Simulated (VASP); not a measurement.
# BaO (Fm-3m) in VASP: further runs

The runs below take BaO through single point, with RPBE+D3(BJ), PBEsol+D3(BJ).

Everything below comes from runs of VASP 6.6.1. Logs are shortened: lines on timing, memory, paths and dates and some standing lists are left out, and cuts for length are marked.

## (1) The cell of the first run

Symmetry: Fm-3m, No. 225, cubic system. Conventional cell: a = 5.227 Å, b = 5.227 Å, c = 5.227 Å, α = 90.00°, β = 90.00°, γ = 90.00°. Ba (site symmetry m-3m) has 6 O at 2.61 Å within 3.4 Å. Within 3.4 Å of O (site symmetry m-3m) lie 6 Ba at 2.61 Å.

## (2) Single point, RPBE+D3(BJ)

File INCAR:

```
ALGO     = Normal         # electronic algorithm
EDIFF    = 1E-6           # SCF threshold, eV
ENCUT    = 600            # plane-wave cutoff, eV
GGA      = RP             # functional
GGA_COMPAT= F            
ISIF     = 2              # what is computed and relaxed
ISMEAR   = -1             # smearing method
IVDW     = 12             # dispersion correction
LASPH    = T              # aspherical terms in the spheres
LCHARG   = F              # write CHGCAR
LREAL    = F              # projectors in reciprocal space
LWAVE    = F              # write WAVECAR
NBANDS   = 15             # bands
NELM     = 120            # most SCF steps
PREC     = Accurate       # precision mode
SIGMA    = 0.05           # smearing width, eV
```

File KPOINTS:

```
k-points
0
Gamma
  8 8 8
```

File POSCAR:

```
BaO
1.0
    0.0000000000      2.6136597823      2.6136597823
    2.6136597823      0.0000000000      2.6136597823
    2.6136597823      2.6136597823      0.0000000000
Ba O
1 1
Direct
    0.0000000000      0.0000000000      0.0000000000
    0.5000000000      0.5000000000      0.5000000000
```

Potentials or basis: VASP PAW PBE potentials, release 64 (Ba_sv, O).

The run is started by

```
> cat potpaw_PBE.64/Ba_sv/POTCAR potpaw_PBE.64/O/POTCAR > POTCAR
> mpirun -np 1 vasp_std > vasp.out
```

OUTCAR:

```text
EDIFF = 1E-6
   ENCUT = 600
   GGA = RP
   ISIF = 2
   ISMEAR = -1
   IVDW = 12
   LASPH = T
   LREAL = F
   NELM = 120
   PREC = Accurate
 IVDW          = 12

 ion  position               nearest neighbor table
   1  0.000  0.000  0.000-   2 2.61   2 2.61   2 2.61   2 2.61   2 2.61   2 2.61
   2  0.500  0.500  0.500-   1 2.61   1 2.61   1 2.61   1 2.61   1 2.61   1 2.61

  LATTYP: Found a face centered cubic cell.
 ALAT       =     5.2273195646

  Lattice vectors:

 A1 = (   0.0000000000,   2.6136597823,   2.6136597823)
 A2 = (   2.6136597823,   0.0000000000,   2.6136597823)
 A3 = (   2.6136597823,   2.6136597823,   0.0000000000)

Analysis of symmetry for initial positions (statically):
=====================================================================
 Subroutine PRICEL returns:
 Original cell was already a primitive cell.

 Routine SETGRP: Setting up the symmetry group for a
 face centered cubic supercell.

 Subroutine GETGRP returns: Found 48 space group operations
 (whereof 48 operations were pure point group operations)
 out of a pool of 48 trial point group operations.

The static configuration has the point symmetry O_h .

Analysis of symmetry for dynamics (positions and initial velocities):
=====================================================================
 Subroutine PRICEL returns:
 Original cell was already a primitive cell.

 Routine SETGRP: Setting up the symmetry group for a
 face centered cubic supercell.

 Subroutine GETGRP returns: Found 48 space group operations
 (whereof 48 operations were pure point group operations)
 out of a pool of 48 trial point group operations.

The dynamic configuration has the point symmetry O_h .

 Subroutine INISYM returns: Found 48 space group operations
 (whereof 48 operations are pure point group operations),
 and found     1 'primitive' translations

----------------------------------------------------------------------------------------

                                     Primitive cell

  volume of cell :      35.7090

  direct lattice vectors                    reciprocal lattice vectors
     0.000000000  2.613659782  2.613659782    -0.191302634  0.191302634  0.191302634
     2.613659782  0.000000000  2.613659782     0.191302634 -0.191302634  0.191302634
     2.613659782  2.613659782  0.000000000     0.191302634  0.191302634 -0.191302634

  length of vectors
     3.696273112  3.696273112  3.696273112     0.331345881  0.331345881  0.331345881

  position of ions in fractional coordinates (direct lattice)
     0.000000000  0.000000000  0.000000000
     0.500000000  0.500000000  0.500000000

  ion indices of the primitive-cell ions
   primitive index   ion index
                 1           1
                 2           2

----------------------------------------------------------------------------------------

 KPOINTS: k-points

Automatic generation of k-mesh.
 Grid dimensions read from file:
 generate k-points for:    8    8    8

 Generating k-lattice:

  Cartesian coordinates                     Fractional coordinates (reciprocal lattice)
    -0.023912829  0.023912829  0.023912829     0.125000000  0.000000000  0.000000000
     0.023912829 -0.023912829  0.023912829     0.000000000  0.125000000  0.000000000
     0.023912829  0.023912829 -0.023912829     0.000000000  0.000000000  0.125000000

  Length of vectors
     0.041418235  0.041418235  0.041418235

  Shift w.r.t. Gamma in fractional coordinates (k-lattice)
     0.000000000  0.000000000  0.000000000

 Subroutine IBZKPT returns following result:
 ===========================================

 Found     29 irreducible k-points:

 Following reciprocal coordinates:
            Coordinates               Weight
  0.000000  0.000000  0.000000      1.000000
  0.125000  0.000000  0.000000      8.000000
  0.250000  0.000000  0.000000      8.000000
  0.375000  0.000000  0.000000      8.000000
  0.500000  0.000000  0.000000      4.000000
  0.125000  0.125000  0.000000      6.000000
[... 16 lines left out ...]
  0.500000  0.250000  0.125000     48.000000
 -0.375000  0.250000  0.125000     24.000000
 [... further k-points ...]
   k-points           NKPTS =     29   k-points in BZ     NKDIM =     29   number of bands    NBANDS=     15
   number of dos      NEDOS =    301   number of ions     NIONS =      2
   total plane-waves  NPLWV =  27000
   dimension x,y,z NGX =    30 NGY =   30 NGZ =   30
   dimension x,y,z NGXF=    60 NGYF=   60 NGZF=   60
   ions per type =               1   1
   NGX,Y,Z   is equivalent  to a cutoff of  13.49, 13.49, 13.49 a.u.
   NGXF,Y,Z  is equivalent  to a cutoff of  26.99, 26.99, 26.99 a.u.
 SYSTEM =  unknown system
   PREC   = accura    normal or accurate (medium, high low for compatibility)
   ISTART =      0    job   : 0-new  1-cont  2-samecut
   ICHARG =      2    charge: 1-file 2-atom 10-const
   ISPIN  =      1    spin polarized calculation?
   LNONCOLLINEAR =      F non collinear calculations
   LSORBIT =      F    spin-orbit coupling
   LASPH  =      T    aspherical Exc in radial PAW
   ENCUT  =  600.0 eV  44.10 Ry    6.64 a.u.   7.38  7.38  7.38*2*pi/ulx,y,z
   NELM   =    120;   NELMIN=  2; NELMDL= -5     # of ELM steps
   EDIFF  = 0.1E-05   stopping-criterion for ELM
   LREAL  =      F    real-space projection
   EDIFFG = 0.1E-04   stopping-criterion for IOM
   NSW    =      0    number of steps for IOM
   IBRION =     -1    ionic relax: 0-MD 1-quasi-New 2-CG
   NFREE  =      0    steps in history (QN), initial steepest desc. (CG)
   ISIF   =      2    stress and relaxation
   ISYM   =      2    0-nonsym 1-usesym 2-fastsym
   POTIM  = 0.5000    time-step for ionic-motion
   TEBEG  =    0.0;   TEEND  =   0.0 temperature during run
   PSTRESS=    0.0 pullay stress
   NELECT =      16.0000    total number of electrons
   NUPDOWN=      -1.0000    fix difference up-down
   EMIN   =  10.00;   EMAX   =-10.00  energy-range for DOS
   EFERMI =   0.00;   METHOD = LEGACY
   ISMEAR =    -1;   SIGMA  =   0.05  broadening in eV -4-tet -1-fermi 0-gaus
   EFERMI_NEDOS =   21; number of points for ismear=-14 and -15
   IALGO  =     38    algorithm
   IMIX   =      4    mixing-type and parameters
     AMIX     =   0.40;   BMIX     =  1.00
     AMIX_MAG =   1.60;   BMIX_MAG =  1.00
  volume/ion in A,a.u.               =      17.85       120.49
  Fermi-wavevector in a.u.,A,eV,Ry     =   1.252725  2.367307 21.351896  1.569320
  Thomas-Fermi vector in A             =   2.386612
   LORBIT       =      0    0 simple, 1 ext, 2 COOP (PROOUT), +10 PAW based schemes
   GGA     = RP    functional components
   LHFCALC =     F    Hartree Fock is set to
   AEXX    =    0.0000 exact exchange contribution
   IVDW    =    12    specifies the selected vdW correction
   LEPSILON=     F    determine dielectric tensor
   LRPA    =     F    only Hartree local field effects (RPA)
 non-spin polarized calculation
  energy-cutoff  :      600.00
  volume of cell :       35.71
 maximum number of plane-waves:      1243
 NGX is ok and might be reduce to    30
   NGX = 15   NGY = 15   NGZ = 15

 number of electron      16.0000002 magnetization

 Free energy of the ion-electron system (eV)
  ---------------------------------------------------
  ext. energy  EPLUGINS =         0.00000000
  ---------------------------------------------------
  free energy    TOTEN  =       -10.46003358 eV

  energy without entropy =      -10.46003353  energy(sigma->0) =      -10.46003356

 E-fermi :   4.1149     XC(G=0): -10.2451

 val. band max:        3.4527894489   @ k =   0.5000   0.5000   0.0000
 cond. band min:       4.7579114988   @ k =   0.5000   0.5000   0.0000
 fundamental gap:      1.3051220500
 Fermi energy:         4.1149198878

 k-point     1 :       0.0000    0.0000    0.0000
  band No.  band energies     occupation
      1     -22.7874      2.00000
      2     -12.2483      2.00000
      3      -6.8624      2.00000
      4      -6.8624      2.00000
      5      -6.8624      2.00000
      6       2.5609      2.00000
      7       2.5609      2.00000
      8       2.5609      2.00000
      9       7.9177      0.00000
     10       7.9177      0.00000
     11       7.9177      0.00000
     12       7.9470      0.00000
     13      10.6146      0.00000
     14      10.6146      0.00000
     15      13.6258      0.00000

 k-point     2 :       0.1250    0.0000    0.0000
  band No.  band energies     occupation
      1     -22.7161      2.00000
      2     -12.4379      2.00000
      3      -6.9026      2.00000
      4      -6.8860      2.00000
      5      -6.8860      2.00000
      6       2.2005      2.00000
      7       2.2818      2.00000
      8       2.2818      2.00000
      9       7.7675      0.00000
     10       8.2689      0.00000
     11       8.2689      0.00000
     12       8.6955      0.00000
     13      11.1502      0.00000
     14      11.1502      0.00000
     15      14.7552      0.00000

 k-point     3 :       0.2500    0.0000    0.0000
  band No.  band energies     occupation
      1     -22.5356      2.00000
      2     -12.8979      2.00000
      3      -6.9917      2.00000
      4      -6.9405      2.00000
      5      -6.9405      2.00000
      6       1.4939      2.00000
      7       1.7003      2.00000
      8       1.7003      2.00000
      9       7.8063      0.00000
     10       9.2281      0.00000
     11       9.2281      0.00000
     12      10.4112      0.00000
     13      12.4471      0.00000
     14      12.4471      0.00000
     15      17.2640      0.00000
[... 343 lines left out ...]
 k-point    23 :       0.5000    0.2500    0.1250
  band No.  band energies     occupation
      1     -22.2509      2.00000
      2     -13.2182      2.00000
      3      -7.8462      2.00000
      4      -7.5923      2.00000
      5      -6.9980      2.00000
      6       1.2705      2.00000
      7       1.5944      2.00000
      8       2.4980      2.00000
      9       7.3949      0.00000
     10       9.8770      0.00000
     11      11.3074      0.00000
     12      11.7376      0.00000
     13      13.9578      0.00000
     14      15.7788      0.00000
     15      17.5443      0.00000

 k-point    24 :      -0.3750    0.2500    0.1250
  band No.  band energies     occupation
      1     -22.1845      2.00000
      2     -13.3172      2.00000
      3      -7.8695      2.00000
      4      -7.8352      2.00000
      5      -6.9735      2.00000
      6       1.0938      2.00000
      7       2.0443      2.00000
      8       2.0647      2.00000
      9       8.3577      0.00000
     10       9.0317      0.00000
     11      11.8412      0.00000
     12      12.3094      0.00000
     13      14.6372      0.00000
     14      16.4918      0.00000
     15      17.0700      0.00000

 [... further k-points ...]

------------------------ aborting loop because EDIFF is reached ----------------------------------------

 Edisp (eV)   -4.33204

 E8    (eV) :    -3.3184

  FORCE on cell =-STRESS in cart. coord.  units (eV):
  Direction    XX          YY          ZZ          XY          YZ          ZX
  --------------------------------------------------------------------------------------
  -------------------------------------------------------------------------------------
  Total       0.74983     0.74983     0.74983     0.00000    -0.00000     0.00000
  in kB      33.64323    33.64323    33.64323     0.00000    -0.00000     0.00000
  external pressure =       33.64 kB  Pullay stress =        0.00 kB

 VOLUME and BASIS-vectors are now :
 -----------------------------------------------------------------------------
  energy-cutoff  :      600.00
  volume of cell :       35.71
      direct lattice vectors                 reciprocal lattice vectors
     0.000000000  2.613659782  2.613659782    -0.191302634  0.191302634  0.191302634
     2.613659782  0.000000000  2.613659782     0.191302634 -0.191302634  0.191302634
     2.613659782  2.613659782  0.000000000     0.191302634  0.191302634 -0.191302634

 POSITION                                       TOTAL-FORCE (eV/Angst)
 -----------------------------------------------------------------------------------
      0.00000      0.00000      0.00000        -0.000000      0.000000     -0.000000
      2.61366      2.61366      2.61366         0.000000     -0.000000      0.000000
 -----------------------------------------------------------------------------------
    total drift:                                0.000000      0.000000      0.000000

  FREE ENERGIE OF THE ION-ELECTRON SYSTEM (eV)
  ---------------------------------------------------
  free  energy   TOTEN  =       -14.7920699023 eV

  energy  without entropy=      -14.7920698579  energy(sigma->0) =      -14.79206988
```

Run time: 19 s. Hardware: 1 thread of Intel Xeon Platinum 8488C (Sapphire Rapids), shared host; peak memory 0.19 GiB.

Results:

```
Free energy                : -14.7921 eV
Pressure                   : 3.4 GPa
Band gap on the k mesh     : 1.31 eV, direct
Dispersion energy per atom : -2.166 eV
```

Caveat: the PAW data sets were made with another functional, which shifts forces and pressure a little; spin-orbit coupling is left out, which moves the levels of the heavy elements. RPBE gaps usually lie below the measured ones, often by a third to a half.

## (3) Single point, PBEsol+D3(BJ)

This run uses another cell than the first one, of 20.13 Å³/atom, 1.127 times its volume.

File INCAR:

```
SYSTEM = BaO
  PREC = Accurate
  ENCUT = 600
  EDIFF = 1E-6
  ISMEAR = -1
  SIGMA = 0.05
  LREAL = .FALSE.
  LASPH = .TRUE.
  NELM = 120
  ALGO = Normal
  ISIF = 2
  LWAVE = .FALSE.
  LCHARG = .FALSE.
  GGA = PS
  IVDW = 12
  NBANDS = 15
  GGA_COMPAT = .FALSE.
```

File KPOINTS:

```
regular mesh
0
G
  8 8 8
  0 0 0
```

File POSCAR:

```
BaO
1.0
    0.0000000000      2.7203218436      2.7203218436
    2.7203218436      0.0000000000      2.7203218436
    2.7203218436      2.7203218436      0.0000000000
Ba O
1 1
Direct
    0.0000000000      0.0000000000      0.0000000000
    0.5000000000      0.5000000000      0.5000000000
```

Potentials or basis: VASP PAW PBE potentials, release 64 (Ba_sv, O).

The run is started by

```
> cat potpaw_PBE.64/Ba_sv/POTCAR potpaw_PBE.64/O/POTCAR > POTCAR
> mpirun -np 1 vasp_std > vasp.out
```

Run time: 17 s. Hardware: 1 thread of Intel Xeon Platinum 8488C (Sapphire Rapids), shared host; peak memory 0.19 GiB.

Results (log left out):

| Item | Value |
| --- | --- |
| Free energy | -12.9179 eV |
| Pressure | 2.1 GPa |
| Band gap on the k mesh | 1.66 eV, direct |
| Dispersion energy per atom | -0.272 eV |

Levels at points of the mesh, in eV from the valence-band top:
```csv
k point,band 6,band 7,band 8,band 9,band 10,band 11
"(0.00, 0.00, 0.00)",-0.51,-0.51,-0.51,3.58,4.58,4.58
"(0.50, 0.00, 0.00)",-2.29,-1.77,-1.77,4.90,7.29,7.29
"(0.50, 0.50, 0.00)",-0.25,-0.25,0.00,1.66,6.13,9.13
```

Caveat: the PAW data sets were made with another functional, which shifts forces and pressure a little; spin-orbit coupling is left out, which moves the levels of the heavy elements. A k mesh can miss the band edges.
